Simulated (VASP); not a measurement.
# Sc3Al (Pm-3m) in VASP: vibrations by perturbation theory with PBEsol

Aim: the vibrations by perturbation theory of Sc3Al with PBEsol.

All numbers are computed with VASP 6.6.1; they aren't measurements. Logs are shortened: lines on timing, memory, paths and dates and some standing lists are left out, and cuts for length are marked.

## (1) The cell of the first run

The structure is cubic, space group Pm-3m (No. 221). The conventional cell has a = 4.375 Å, b = 4.375 Å, c = 4.375 Å, α = 90.00°, β = 90.00°, γ = 90.00°. Sc (site symmetry 4/mmm) has 8 Sc at 3.09 Å and 4 Al at 3.09 Å within 4.1 Å. Al (site symmetry m-3m) has 12 Sc at 3.09 Å within 4.1 Å.

## (2) Vibrations by perturbation theory, PBEsol

INCAR

```
  ALGO = Normal
  EDIFF = 1E-8
  ENCUT = 520
  GGA = PS
  IBRION = 8
  ISIF = 2
  ISMEAR = 0
  LASPH = True
  LCHARG = False
  LREAL = False
  LWAVE = False
  NELM = 100
  NSW = 1
  PREC = Accurate
  SIGMA = 0.15
```

KPOINTS

```
k-points
0
Gamma
  12 12 12
```

POSCAR

```
Sc3Al
1.0
    4.3747949987      0.0000000000      0.0000000000
    0.0000000000      4.3747949987      0.0000000000
    0.0000000000      0.0000000000      4.3747949987
Sc Al
3 1
Direct
    0.5000000000      0.0000000000      0.5000000000
    0.0000000000      0.5000000000      0.5000000000
    0.5000000000      0.5000000000      0.0000000000
    0.0000000000      0.0000000000      0.0000000000
```

Potentials or basis: VASP PAW PBE potentials, release 64 (Sc_sv, Al).

Command:

```
cat potpaw_PBE.64/Sc_sv/POTCAR potpaw_PBE.64/Al/POTCAR > POTCAR
mpirun -np 1 vasp_std > vasp.out
```

OUTCAR:

```text
EDIFF = 1E-8
   ENCUT = 520
   GGA = PS
   IBRION = 8
   ISIF = 2
   ISMEAR = 0
   LASPH = True
   LREAL = False
   NELM = 100
   NSW = 1
   PREC = Accurate

 ion  position               nearest neighbor table
   1  0.500  0.000  0.500-   2 3.09   3 3.09   4 3.09   3 3.09   4 3.09   2 3.09   3 3.09   3 3.09
                             2 3.09   4 3.09   4 3.09   2 3.09
   2  0.000  0.500  0.500-   1 3.09   3 3.09   4 3.09   3 3.09   4 3.09   1 3.09   4 3.09   4 3.09
                             1 3.09   3 3.09   3 3.09   1 3.09
   3  0.500  0.500  0.000-   1 3.09   2 3.09   4 3.09   1 3.09   2 3.09   1 3.09   4 3.09   1 3.09
                             2 3.09   4 3.09   2 3.09   4 3.09
   4  0.000  0.000  0.000-   1 3.09   2 3.09   3 3.09   1 3.09   2 3.09   2 3.09   3 3.09   2 3.09
                             1 3.09   3 3.09   1 3.09   3 3.09

  LATTYP: Found a simple cubic cell.
 ALAT       =     4.3747949987

  Lattice vectors:

 A1 = (   4.3747949987,   0.0000000000,   0.0000000000)
 A2 = (   0.0000000000,   4.3747949987,   0.0000000000)
 A3 = (   0.0000000000,   0.0000000000,   4.3747949987)

Analysis of symmetry for initial positions (statically):
=====================================================================
 Subroutine PRICEL returns:
 Original cell was already a primitive cell.

 Routine SETGRP: Setting up the symmetry group for a
 simple cubic supercell.

 Subroutine GETGRP returns: Found 48 space group operations
 (whereof 48 operations were pure point group operations)
 out of a pool of 48 trial point group operations.

The static configuration has the point symmetry O_h .

Analysis of symmetry for dynamics (positions and initial velocities):
=====================================================================
 Subroutine PRICEL returns:
 Original cell was already a primitive cell.

 Routine SETGRP: Setting up the symmetry group for a
 simple cubic supercell.
[... 795 lines left out ...]
    total drift:                                0.000000      0.000000      0.000000

  FREE ENERGIE OF THE ION-ELECTRON SYSTEM (eV)
  ---------------------------------------------------
  free  energy   TOTEN  =       -24.9711645747 eV

  energy  without entropy=      -24.9100535926  energy(sigma->0) =      -24.94060908

[... ionic steps 2 to 12 ...]

--------------------------------------- Ionic step       13  -------------------------------------------

 Free energy of the ion-electron system (eV)
  ---------------------------------------------------
  ---------------------------------------------------
  free energy    TOTEN  =        -0.00796480 eV

  energy without entropy =       -0.00796480

------------------------ aborting loop because EDIFF is reached ----------------------------------------

 INTERNAL STRAIN TENSOR  FOR ION    4  DIRECTION 1   (eV/Angst):
 -----------------------------------------------------------------------------
    -0.02626  0.00000  0.00000
     0.00000  0.01906 -0.00000
     0.00000 -0.00000  0.01906

 INTERNAL STRAIN TENSOR FOR ION    4 for displacements in x,y,z  (eV/Angst):
          X           Y           Z          XY          YZ          ZX
  --------------------------------------------------------------------------------
  x     0.00000     0.00000     0.00000     0.00000     0.00000     0.00000
  y     0.00000     0.00000     0.00000     0.00000     0.00000     0.00000
  z     0.00000     0.00000     0.00000     0.00000     0.00000     0.00000

 SECOND DERIVATIVES (NOT SYMMETRIZED)
 ------------------------------------
               1X          1Y          1Z          2X          2Y          2Z          3X          3Y          3Z          4X          4Y          4Z
  1X    -5.234240    0.000000    0.000000    3.019975    0.000000    0.000000    0.739272    0.000000    0.000000    1.474993    0.000000    0.000000
  1Y     0.000000   -7.581065    0.000000    0.000000    3.015362    0.000000    0.000000    3.015362    0.000000   -0.000000    1.550341    0.000000
  1Z     0.000000    0.000000   -5.234240    0.000000    0.000000    0.739272    0.000000    0.000000    3.019975    0.000000    0.000000    1.474993
  2X     3.015362    0.000000    0.000000   -7.581065    0.000000    0.000000    3.015362    0.000000    0.000000    1.550341    0.000000    0.000000
  2Y     0.000000    3.019975    0.000000    0.000000   -5.234240    0.000000    0.000000    0.739272    0.000000    0.000000    1.474993    0.000000
  2Z     0.000000    0.000000    0.739272    0.000000    0.000000   -5.234240    0.000000    0.000000    3.019975    0.000000    0.000000    1.474993
  3X     0.739272    0.000000    0.000000    3.019975    0.000000    0.000000   -5.234240    0.000000    0.000000    1.474993    0.000000    0.000000
  3Y     0.000000    3.019975    0.000000    0.000000    0.739272    0.000000    0.000000   -5.234240    0.000000    0.000000    1.474993    0.000000
  3Z    -0.000000    0.000000    3.015362    0.000000   -0.000000    3.015362    0.000000   -0.000000   -7.581065    0.000000   -0.000000    1.550341
  4X     1.476622   -0.000000    0.000000    1.555503   -0.000000   -0.000000    1.476622    0.000000   -0.000000   -4.508746    0.000000   -0.000000
  4Y    -0.000000    1.555503   -0.000000   -0.000000    1.476622    0.000000    0.000000    1.476622   -0.000000    0.000000   -4.508746   -0.000000
  4Z     0.000000   -0.000000    1.476622    0.000000    0.000000    1.476622   -0.000000   -0.000000    1.555503   -0.000000   -0.000000   -4.508746

 Eigenvectors and eigenvalues of the dynamical matrix
 ----------------------------------------------------

   1 f  =    7.584309 THz    47.653617 2PiTHz  252.985307 cm-1    31.366166 meV
             X         Y         Z           dx          dy          dz
      2.187397  0.000000  2.187397    -0.001289   -0.004979   -0.394689
      0.000000  2.187397  2.187397     0.002704    0.002373   -0.394689
      2.187397  2.187397  0.000000    -0.001289    0.002373    0.828131
      0.000000  0.000000  0.000000    -0.000166    0.000306   -0.050926
[... 71 lines left out ...]
  12 f/i=    0.003606 THz     0.022657 2PiTHz    0.120281 cm-1     0.014913 meV
             X         Y         Z           dx          dy          dz
      2.187397  0.000000  2.187397    -0.009152   -0.097831    0.517746
      0.000000  2.187397  2.187397    -0.009159   -0.097751    0.517746
      2.187397  2.187397  0.000000    -0.009152   -0.097751    0.518168
      0.000000  0.000000  0.000000    -0.007085   -0.075678    0.400837

--------------------------------------------------------------------------------------------------------

 ELASTIC MODULI CONTR FROM IONIC RELAXATION (kBar)
 Direction    XX          YY          ZZ          XY          YZ          ZX
 --------------------------------------------------------------------------------
 XX           0.0000      0.0000      0.0000      0.0000      0.0000      0.0000
 YY           0.0000      0.0000      0.0000      0.0000      0.0000      0.0000
 ZZ           0.0000      0.0000      0.0000      0.0000      0.0000      0.0000
 XY           0.0000      0.0000      0.0000      0.0000      0.0000      0.0000
 YZ           0.0000      0.0000      0.0000      0.0000      0.0000      0.0000
 ZX           0.0000      0.0000      0.0000      0.0000      0.0000      0.0000
 --------------------------------------------------------------------------------
```

stdout:

```text
POSCAR found type information on POSCAR ScAl
 POSCAR found :  2 types and       4 ions
 scaLAPACK will be used
 -----------------------------------------------------------------------------
|                                                                             |
|                                                                             |
|     You enforced a specific xc type in the INCAR file but a different       |
|     I HOPE YOU KNOW WHAT YOU ARE DOING!                                     |
|                                                                             |
 -----------------------------------------------------------------------------

 LDA part: xc-table for (Slater+PW92), standard interpolation
 POSCAR, INCAR and KPOINTS ok, starting setup
 FFT: planning ... GRIDC
 FFT: planning ... GRID_SOFT
 FFT: planning ... GRID
 WAVECAR not read
 entering main loop
 Linear response reoptimize wavefunctions to high precision
 Linear response DOF=           3
 Linear response progress:
 first order change of Fermi-energy   0.11053E-02
 force on displaced ion       1 direction 1 :  -5.234   0.000   0.000
 Linear response progress:
 first order change of Fermi-energy  -0.76373E-04
 force on displaced ion       1 direction 2 :  -0.000  -7.581   0.000
 Linear response progress:
 first order change of Fermi-energy  -0.27263E-03
 force on displaced ion       4 direction 1 :  -4.509  -0.000   0.000
 Linear response finished
```

It took 59 min on 1 thread of Oxide Virtual Turin-like, shared host; peak memory 1.2 GiB.

Results:

```
Highest phonon frequency at Γ : 253 cm⁻¹
```

Phonon frequencies in cm⁻¹ (negative: imaginary):
```csv
q point,frequencies
"(0.000, 0.000, 0.000)",0 0 0 190 190 190 233 233 233 253 253 253
```
